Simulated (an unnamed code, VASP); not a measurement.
**Two plane-wave programs on Al27Cu**

```
Al Cu
1.0
     5.71456    0.00000    0.00000
    -2.85728    4.94896    0.00000
     0.00000    0.00000   25.99777
Al Cu
27 1
Direct
  0.00000 0.00000 0.23338
  0.99969 0.49984 0.23314
  0.50016 0.00031 0.23314
  0.50016 0.49984 0.23314
  0.33352 0.16676 0.32298
  0.33333 0.66667 0.32296
  0.83324 0.16676 0.32298
  0.83324 0.66648 0.32298
  0.66667 0.33333 0.41141
  0.66655 0.83328 0.41161
  0.16672 0.33345 0.41161
  0.16672 0.83328 0.41161
  0.99982 0.49991 0.50051
  0.00000 0.00000 0.50024
  0.50009 0.49991 0.50051
  0.50009 0.00018 0.50051
  0.33333 0.66667 0.58909
  0.33273 0.16637 0.58944
  0.83363 0.66727 0.58944
  0.83363 0.16637 0.58944
  0.66519 0.83259 0.67808
  0.66667 0.33333 0.67663
  0.16741 0.83259 0.67808
  0.16741 0.33481 0.67808
  0.99798 0.49899 0.76754
  0.50101 0.00202 0.76754
  0.50101 0.49899 0.76754
  0.00000 0.00000 0.75634
```

Alike in both runs: functional PBE; k mesh 6 × 6 × 1; occupations methfessel-paxton of order 1, width 0.1 eV; no spin polarisation.

The unnamed code relaxed the structure, and its values are those at the end. VASP's run is a single point on that final structure, the one shown.

```csv
,VASP,unnamed code
version,VASP 6.6.1,unnamed code
potentials or method,"VASP PAW PBE potentials, release 64 (Al, Cu)","scalar-relativistic, plane waves, PAW"
plane-wave cutoff (eV),520,420
valence electrons in the cell,92,100
```

```csv
,VASP,unnamed code,unnamed code less VASP
gap on the k mesh at the Fermi level (eV),none,none,-
rms of the force components (eV/Å),0.003,0.003,-0.0004
```

A gap of «none» marks a metal or a gap that the smearing closes. The functional is the same, so the differences come from potentials, cutoffs and numerics. VASP's potentials hold 92 valence electrons a cell and the unnamed code's 100, so a difference there can come from the potentials and not from the codes. The unnamed code's warnings: structure snapped to symmetry, vacuum density over bound.

Time and hardware:

- unnamed code: 58 s of wall time on 4 threads of an Arm Neoverse V1, started by `dft run input.yaml --threads 4 --pin off --max-ram 12288MiB --backend cpu --events-out ev --progress --plain --runs-dir out`.

Each run was timed once on a shared host, so it is rough. The unnamed code's time covers its whole relaxation, of 4 steps. The unnamed code was a development build. These times show the scale of the cost.
